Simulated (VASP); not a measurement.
Write the native input for VASP 6.6.1 that does the following.

| Property | Result |
| --- | --- |
| Task | single point |
| Functional | PBE |
| Potentials or basis | VASP PAW PBE potentials, release 64 (Tm, P) |
| Cutoff | 520 eV |
| k mesh | 12 × 12 × 14 |
| Occupations | gaussian, width 0.1 eV |
| Spin | no spin polarisation |
| Dipole correction | no |
| Further INCAR settings | ALGO = Normal; EDIFF = 1e-06; NBANDS = 24 |

The structure of TmP2 lies in POSCAR:

```
TmP2
1.0
    4.1473266384      0.0000000000      0.0000000000
   -2.0736633192      3.5916902266      0.0000000000
    0.0000000000      0.0000000000      3.6562810386
Tm P
1 2
Direct
    0.0000000000      0.0000000000      0.0000000000
    0.3333333333      0.6666666667      0.5000000000
    0.6666666667      0.3333333333      0.5000000000
```

The cell was generated, and may not be a known phase.

These files were run (other wordings do the same):

INCAR

```
PREC = Accurate
ENCUT = 520
EDIFF = 1E-6
ISMEAR = 0
SIGMA = 0.1
LREAL = False
LASPH = True
NELM = 80
ALGO = Normal
ISIF = 2
LWAVE = False
LCHARG = False
GGA = PE
NBANDS = 24
```

KPOINTS

```
regular mesh
0
Gamma
  12 12 14
```

Potentials or basis: VASP PAW PBE potentials, release 64 (Tm, P).

Run with:

```console
$ cat potpaw_PBE.64/Tm/POTCAR potpaw_PBE.64/P/POTCAR > POTCAR
$ mpirun -np 1 vasp_std > vasp.out
```

Results of the run:

```yaml
Pressure: -0.1 GPa
Band_gap_on_the_k_mesh: zero (an odd number of electrons rules out a gap without spin polarisation)
```

Caveat: spin-orbit coupling is left out, which moves the levels of the heavy elements; an odd number of electrons without spin polarisation forces a metal; a magnetic or distorted state may lie lower; semilocal functionals describe open f shells poorly, which spoils levels, moments and volumes.

Wall time 6.6 min on 1 thread of AMD EPYC 9R45 96-Core Processor (Zen 5), on a shared host, peak memory 0.31 GiB.
